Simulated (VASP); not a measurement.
The system is SiC.

```
Si C
1.0
     3.39231    0.00000    0.00000
    -1.69616    2.93783    0.00000
     0.00000    0.00000    5.60465
Si C
2 2
Direct
  0.66667 0.33333 0.87461
  0.33333 0.66667 0.37461
  0.66667 0.33333 0.50039
  0.33333 0.66667 0.00039
```

This cell differs from its parent crystal: Ge replaced by C, lengths x 0.886, strained.

Base run:

| Quantity | Value |
| --- | --- |
| Program | VASP 6.6.1 |
| Functional | PBEsol |
| Potentials or basis | VASP PAW PBE potentials, release 64 (Si, C) |
| Cutoff | 600 eV |
| k mesh | 9 × 9 × 6 |
| Occupations | gaussian, width 0.02 eV |
| Spin | no spin polarisation |

Its results: band gap on the k mesh 2.15 eV (least direct gap 2.55 eV); pressure -36.2 GPa; largest force 0.153 eV/Å.

**Question.** The run is repeated on the same cell with these changes: k mesh from 9 × 9 × 6 to 6 × 6 × 4; occupations from gaussian, width 0.02 eV to gaussian, width 0.1 eV. What comes out?

**Answer.** Band gap on the k mesh 2.21 eV (least direct gap 2.55 eV); pressure -36.2 GPa; largest force 0.156 eV/Å.

Caveats: the cell stands under tension; the PAW data sets were made with another functional, which shifts forces and pressure a little.

A k mesh can miss the band edges.

Time and hardware: of two timed runs behind this (PBEsol single point; inputs of 4 atoms), the shorter needed 21 s of wall time and the longer 47 s, on one MPI rank of AMD EPYC 7R43 (Zen 3). Launch command: `mpirun -np 1 vasp_std > vasp.out`. The hosts were shared with other jobs, which can slow a run.
